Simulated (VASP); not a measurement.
# LiF (Fm-3m) in VASP: notebook

LiF is run at these levels: LDA; tasks: single point, relaxation of cell and atoms.

Program: VASP 6.6.1. These are calculated values, not measurements. Logs are shortened: lines on timing, memory, paths and dates and some standing lists are left out, and cuts for length are marked.

### 1 The cell of the first run

It takes space group Fm-3m (No. 225, cubic). Conventional cell: a = 3.909 Å, b = 3.909 Å, c = 3.909 Å, α = 90.00°, β = 90.00°, γ = 90.00°. Within 2.6 Å of Li (site symmetry m-3m) lie 6 F at 1.95 Å. F (site symmetry m-3m) has 6 Li at 1.95 Å within 2.6 Å.

### 2 Single point, LDA

File INCAR:

```
ALGO = Normal ; EDIFF = 1E-6
ENCUT = 750 ; GGA = CA
GGA_COMPAT = F ; ISIF = 2
ISMEAR = 0 ; LASPH = T
LCHARG = F ; LREAL = F
LWAVE = F ; NBANDS = 12
NELM = 120 ; PREC = Accurate
SIGMA = 0.02
```

File KPOINTS:

```
k-points
0
Gamma
  10 10 10
```

File POSCAR:

```
LiF
1.0
    0.0000000000      1.9544544216      1.9544544216
    1.9544544216      0.0000000000      1.9544544216
    1.9544544216      1.9544544216      0.0000000000
Li F
1 1
Direct
    0.0000000000      0.0000000000      0.0000000000
    0.5000000000      0.5000000000      0.5000000000
```

Potentials or basis: VASP PAW LDA potentials, release 64 (Li_sv, F).

On the command line:

```bash
cat potpaw_LDA.64/Li_sv/POTCAR potpaw_LDA.64/F/POTCAR > POTCAR
mpirun -np 1 vasp_std > vasp.out
```

OUTCAR:

```text
EDIFF = 1E-6
   ENCUT = 750
   GGA = CA
   ISIF = 2
   ISMEAR = 0
   LASPH = T
   LREAL = F
   NELM = 120
   PREC = Accurate

 ion  position               nearest neighbor table
   1  0.000  0.000  0.000-   2 1.95   2 1.95   2 1.95   2 1.95   2 1.95   2 1.95
   2  0.500  0.500  0.500-   1 1.95   1 1.95   1 1.95   1 1.95   1 1.95   1 1.95

  LATTYP: Found a face centered cubic cell.
 ALAT       =     3.9089088432

  Lattice vectors:

 A1 = (   0.0000000000,   1.9544544216,   1.9544544216)
 A2 = (   1.9544544216,   0.0000000000,   1.9544544216)
 A3 = (   1.9544544216,   1.9544544216,   0.0000000000)

Analysis of symmetry for initial positions (statically):
=====================================================================
 Subroutine PRICEL returns:
 Original cell was already a primitive cell.

 Routine SETGRP: Setting up the symmetry group for a
 face centered cubic supercell.

 Subroutine GETGRP returns: Found 48 space group operations
 (whereof 48 operations were pure point group operations)
 out of a pool of 48 trial point group operations.

The static configuration has the point symmetry O_h .

Analysis of symmetry for dynamics (positions and initial velocities):
=====================================================================
 Subroutine PRICEL returns:
 Original cell was already a primitive cell.

 Routine SETGRP: Setting up the symmetry group for a
 face centered cubic supercell.

 Subroutine GETGRP returns: Found 48 space group operations
 (whereof 48 operations were pure point group operations)
 out of a pool of 48 trial point group operations.

The dynamic configuration has the point symmetry O_h .

 Subroutine INISYM returns: Found 48 space group operations
 (whereof 48 operations are pure point group operations),
 and found     1 'primitive' translations

----------------------------------------------------------------------------------------

                                     Primitive cell

  volume of cell :      14.9316

  direct lattice vectors                    reciprocal lattice vectors
     0.000000000  1.954454422  1.954454422    -0.255825869  0.255825869  0.255825869
     1.954454422  0.000000000  1.954454422     0.255825869 -0.255825869  0.255825869
     1.954454422  1.954454422  0.000000000     0.255825869  0.255825869 -0.255825869

  length of vectors
     2.764015950  2.764015950  2.764015950     0.443103402  0.443103402  0.443103402

  position of ions in fractional coordinates (direct lattice)
     0.000000000  0.000000000  0.000000000
     0.500000000  0.500000000  0.500000000

  ion indices of the primitive-cell ions
   primitive index   ion index
                 1           1
                 2           2

----------------------------------------------------------------------------------------

 KPOINTS: k-points

Automatic generation of k-mesh.
 Grid dimensions read from file:
 generate k-points for:   10   10   10

 Generating k-lattice:

  Cartesian coordinates                     Fractional coordinates (reciprocal lattice)
    -0.025582587  0.025582587  0.025582587     0.100000000  0.000000000  0.000000000
     0.025582587 -0.025582587  0.025582587     0.000000000  0.100000000  0.000000000
     0.025582587  0.025582587 -0.025582587     0.000000000  0.000000000  0.100000000

  Length of vectors
     0.044310340  0.044310340  0.044310340

  Shift w.r.t. Gamma in fractional coordinates (k-lattice)
     0.000000000  0.000000000  0.000000000

 Subroutine IBZKPT returns following result:
 ===========================================

 Found     47 irreducible k-points:

 Following reciprocal coordinates:
            Coordinates               Weight
  0.000000  0.000000  0.000000      1.000000
  0.100000  0.000000  0.000000      8.000000
  0.200000  0.000000  0.000000      8.000000
  0.300000  0.000000  0.000000      8.000000
  0.400000  0.000000  0.000000      8.000000
  0.500000  0.000000  0.000000      4.000000
[... 16 lines left out ...]
  0.300000  0.300000  0.000000      6.000000
  0.400000  0.300000  0.000000     24.000000
 [... further k-points ...]
   k-points           NKPTS =     47   k-points in BZ     NKDIM =     47   number of bands    NBANDS=     12
   number of dos      NEDOS =    301   number of ions     NIONS =      2
   total plane-waves  NPLWV =  21952
   dimension x,y,z NGX =    28 NGY =   28 NGZ =   28
   dimension x,y,z NGXF=    56 NGYF=   56 NGZF=   56
   ions per type =               1   1
   NGX,Y,Z   is equivalent  to a cutoff of  16.84, 16.84, 16.84 a.u.
   NGXF,Y,Z  is equivalent  to a cutoff of  33.68, 33.68, 33.68 a.u.
 SYSTEM =  unknown system
   PREC   = accura    normal or accurate (medium, high low for compatibility)
   ISTART =      0    job   : 0-new  1-cont  2-samecut
   ICHARG =      2    charge: 1-file 2-atom 10-const
   ISPIN  =      1    spin polarized calculation?
   LNONCOLLINEAR =      F non collinear calculations
   LSORBIT =      F    spin-orbit coupling
   LASPH  =      T    aspherical Exc in radial PAW
   ENCUT  =  750.0 eV  55.12 Ry    7.42 a.u.   6.17  6.17  6.17*2*pi/ulx,y,z
   NELM   =    120;   NELMIN=  2; NELMDL= -5     # of ELM steps
   EDIFF  = 0.1E-05   stopping-criterion for ELM
   LREAL  =      F    real-space projection
   EDIFFG = 0.1E-04   stopping-criterion for IOM
   NSW    =      0    number of steps for IOM
   IBRION =     -1    ionic relax: 0-MD 1-quasi-New 2-CG
   NFREE  =      0    steps in history (QN), initial steepest desc. (CG)
   ISIF   =      2    stress and relaxation
   ISYM   =      2    0-nonsym 1-usesym 2-fastsym
   POTIM  = 0.5000    time-step for ionic-motion
   TEBEG  =    0.0;   TEEND  =   0.0 temperature during run
   PSTRESS=    0.0 pullay stress
   NELECT =      10.0000    total number of electrons
   NUPDOWN=      -1.0000    fix difference up-down
   EMIN   =  10.00;   EMAX   =-10.00  energy-range for DOS
   EFERMI =   0.00;   METHOD = LEGACY
   ISMEAR =     0;   SIGMA  =   0.02  broadening in eV -4-tet -1-fermi 0-gaus
   EFERMI_NEDOS =   21; number of points for ismear=-14 and -15
   IALGO  =     38    algorithm
   IMIX   =      4    mixing-type and parameters
     AMIX     =   0.40;   BMIX     =  1.00
     AMIX_MAG =   1.60;   BMIX_MAG =  1.00
  volume/ion in A,a.u.               =       7.47        50.38
  Fermi-wavevector in a.u.,A,eV,Ry     =   1.432317  2.706688 27.912805  2.051533
  Thomas-Fermi vector in A             =   2.551958
   LORBIT       =      0    0 simple, 1 ext, 2 COOP (PROOUT), +10 PAW based schemes
   GGA     = CA    functional components
   LHFCALC =     F    Hartree Fock is set to
   AEXX    =    0.0000 exact exchange contribution
   IVDW    =     0    specifies the selected vdW correction
   LEPSILON=     F    determine dielectric tensor
   LRPA    =     F    only Hartree local field effects (RPA)
 non-spin polarized calculation
 Gauss-broadening in eV      SIGMA  =   0.02
  energy-cutoff  :      750.00
  volume of cell :       14.93
 maximum number of plane-waves:       725
 NGX is ok and might be reduce to    28

 number of electron      10.0000000 magnetization

 number of electron       9.9999997 magnetization

 Free energy of the ion-electron system (eV)
  ---------------------------------------------------
  ext. energy  EPLUGINS =         0.00000000
  ---------------------------------------------------
  free energy    TOTEN  =       -10.50677890 eV

  energy without entropy =      -10.50677890  energy(sigma->0) =      -10.50677890

 E-fermi :  -0.6046     XC(G=0): -11.1253

 val. band max:       -0.7200934184   @ k =   0.0000   0.0000   0.0000
 cond. band min:       8.9604947497   @ k =   0.0000   0.0000   0.0000
 fundamental gap:      9.6805881681
 Fermi energy:        -0.6046393408

 k-point     1 :       0.0000    0.0000    0.0000
  band No.  band energies     occupation
      1     -40.2965      2.00000
      2     -20.5468      2.00000
      3      -0.7201      2.00000
      4      -0.7201      2.00000
      5      -0.7201      2.00000
      6       8.9605      0.00000
      7      23.9193      0.00000
      8      23.9193      0.00000
      9      23.9193      0.00000
     10      24.0845      0.00000
     11      24.0845      0.00000
     12      24.0845      0.00000

 k-point     2 :       0.1000    0.0000    0.0000
  band No.  band energies     occupation
      1     -40.2868      2.00000
      2     -20.5013      2.00000
      3      -1.0427      2.00000
      4      -0.7467      2.00000
      5      -0.7467      2.00000
      6       9.2411      0.00000
      7      20.9674      0.00000
      8      22.5142      0.00000
      9      22.5142      0.00000
     10      25.2367      0.00000
     11      25.2367      0.00000
     12      25.3677      0.00000

 k-point     3 :       0.2000    0.0000    0.0000
  band No.  band energies     occupation
      1     -40.2616      2.00000
      2     -20.3791      2.00000
      3      -1.8213      2.00000
      4      -0.8151      2.00000
      5      -0.8151      2.00000
      6       9.8249      0.00000
      7      18.4468      0.00000
      8      20.9095      0.00000
      9      20.9095      0.00000
     10      26.4413      0.00000
     11      26.6607      0.00000
     12      26.6607      0.00000
[... 286 lines left out ...]
 k-point    23 :       0.3000    0.3000    0.0000
  band No.  band energies     occupation
      1     -40.2120      2.00000
      2     -20.0353      2.00000
      3      -2.9087      2.00000
      4      -1.5026      2.00000
      5      -1.5026      2.00000
      6      12.1045      0.00000
      7      17.2787      0.00000
      8      18.8426      0.00000
      9      20.2185      0.00000
     10      20.2185      0.00000
     11      35.0332      0.00000
     12      35.5995      0.00000

 k-point    24 :       0.4000    0.3000    0.0000
  band No.  band energies     occupation
      1     -40.1934      2.00000
      2     -19.8943      2.00000
      3      -3.4090      2.00000
      4      -1.7492      2.00000
      5      -1.6175      2.00000
      6      12.8831      0.00000
      7      16.1814      0.00000
      8      18.3934      0.00000
      9      19.9633      0.00000
     10      21.0574      0.00000
     11      34.9902      0.00000
     12      35.4295      0.00000

 [... further k-points ...]

------------------------ aborting loop because EDIFF is reached ----------------------------------------

  FORCE on cell =-STRESS in cart. coord.  units (eV):
  Direction    XX          YY          ZZ          XY          YZ          ZX
  --------------------------------------------------------------------------------------
  -------------------------------------------------------------------------------------
  Total       -0.0493372     -0.0493372     -0.0493372      0.0000000      0.0000000     -0.0000000
  in kB       -5.2939376     -5.2939376     -5.2939376      0.0000000      0.0000000     -0.0000000
  external PRESSURE =      -5.2939376 kB  Pullay stress =       0.0000000 kB

 VOLUME and BASIS-vectors are now :
 -----------------------------------------------------------------------------
  energy-cutoff  :      750.00
  volume of cell :       14.93
      direct lattice vectors                 reciprocal lattice vectors
     0.000000000  1.954454422  1.954454422    -0.255825869  0.255825869  0.255825869
     1.954454422  0.000000000  1.954454422     0.255825869 -0.255825869  0.255825869
     1.954454422  1.954454422  0.000000000     0.255825869  0.255825869 -0.255825869

 POSITION                                       TOTAL-FORCE (eV/Angst)
 -----------------------------------------------------------------------------------
      0.00000      0.00000      0.00000         0.000000     -0.000000      0.000000
      1.95445      1.95445      1.95445        -0.000000      0.000000     -0.000000
 -----------------------------------------------------------------------------------
    total drift:                                0.000000      0.000000      0.000000

  FREE ENERGIE OF THE ION-ELECTRON SYSTEM (eV)
  ---------------------------------------------------
  free  energy   TOTEN  =       -10.5067788996 eV

  energy  without entropy=      -10.5067788996  energy(sigma->0) =      -10.50677890
```

Wall time 20 s (1 thread of Intel Xeon 8481C, shared host); peak memory 0.14 GiB.

Results:

```yaml
Free_energy: -10.5068 eV
Pressure: -0.5 GPa
Band_gap_on_the_k_mesh: 9.68 eV
```

A k mesh can miss the band edges. A hybrid or GW would open this gap; LDA tends to underestimate it.

### 3 Relaxation of cell and atoms, LDA

File INCAR:

```
PREC     = Accurate       # precision mode
ENCUT    = 750            # plane-wave cutoff, eV
EDIFF    = 1E-7           # SCF threshold, eV
ISMEAR   = 0              # smearing method
SIGMA    = 0.02           # smearing width, eV
LREAL    = False          # projectors in reciprocal space
LASPH    = True           # aspherical terms in the spheres
NELM     = 120            # most SCF steps
ALGO     = Normal         # electronic algorithm
ISIF     = 3              # what is computed and relaxed
LWAVE    = False          # write WAVECAR
LCHARG   = False          # write CHGCAR
IBRION   = 2              # ionic algorithm
NSW      = 100            # ionic steps
EDIFFG   = -0.005         # ionic threshold
GGA_COMPAT= False        
NELMIN   = 4
```

File KPOINTS:

```
regular mesh
0
Gamma
  10 10 10
```

POSCAR is that of step 2.

Potentials or basis: VASP PAW LDA potentials, release 64 (Li_sv, F).

On the command line:

```bash
cat potpaw_LDA.64/Li_sv/POTCAR potpaw_LDA.64/F/POTCAR > POTCAR
mpirun -np 1 vasp_std > vasp.out
```

Wall time 34 s (1 thread of AMD EPYC (Zen 3), shared host); peak memory 0.11 GiB.

It converged, with:

- Free energy: -10.5069 eV
- Relaxed volume: 7.42 Å³/atom
- Relaxed cell: a = 2.758 Å, b = 2.758 Å, c = 2.758 Å, α = 60.00°, β = 60.00°, γ = 60.00°
- Space group after relaxing (to 0.1 Å): Fm-3m (No. 225)
- Energy gained by relaxing: 0.1 meV/atom
- Ionic steps: 4
- Pressure after relaxing: 0.0 GPa
- Band gap on the k mesh: 9.74 eV

Step by step:
```
step  energy change (eV)  largest force (eV/Å)  pressure (GPa)  volume (Å³)
   1              0.0000                0.0000           -0.56        14.93
   2             -0.0001                0.0000           -0.21        14.88
   3             -0.0001                0.0000            0.12        14.82
   4             -0.0002                0.0000            0.01        14.84
```

Final structure:
```cif
data_structure
_symmetry_space_group_name_H-M 'P 1'
_symmetry_Int_Tables_number 1
_cell_length_a 2.7584
_cell_length_b 2.7584
_cell_length_c 2.7584
_cell_angle_alpha 60.000
_cell_angle_beta 60.000
_cell_angle_gamma 60.000
_cell_volume 14.84
loop_
_atom_site_label
_atom_site_type_symbol
_atom_site_fract_x
_atom_site_fract_y
_atom_site_fract_z
_atom_site_occupancy
Li1 Li 0.00000 0.00000 0.00000 1
F1 F 0.50000 0.50000 0.50000 1
```

Levels at points of the mesh, in eV from the valence-band top:
| k point | band 2 | band 3 | band 4 | band 5 | band 6 | band 7 | band 8 | band 9 |
| --- | --- | --- | --- | --- | --- | --- | --- | --- |
| (0.00, 0.00, 0.00) | -19.85 | 0.00 | 0.00 | 0.00 | 9.74 | 24.72 | 24.72 | 24.72 |
| (0.50, 0.00, 0.00) | -19.32 | -2.89 | -0.27 | -0.27 | 10.88 | 17.53 | 19.17 | 19.17 |
| (0.50, 0.50, 0.00) | -18.95 | -3.56 | -1.19 | -1.19 | 15.34 | 16.48 | 18.32 | 20.90 |

A k mesh can miss the band edges. Zero-point motion and thermal expansion aren't in these numbers.

(Continued in part 2 of 2.)
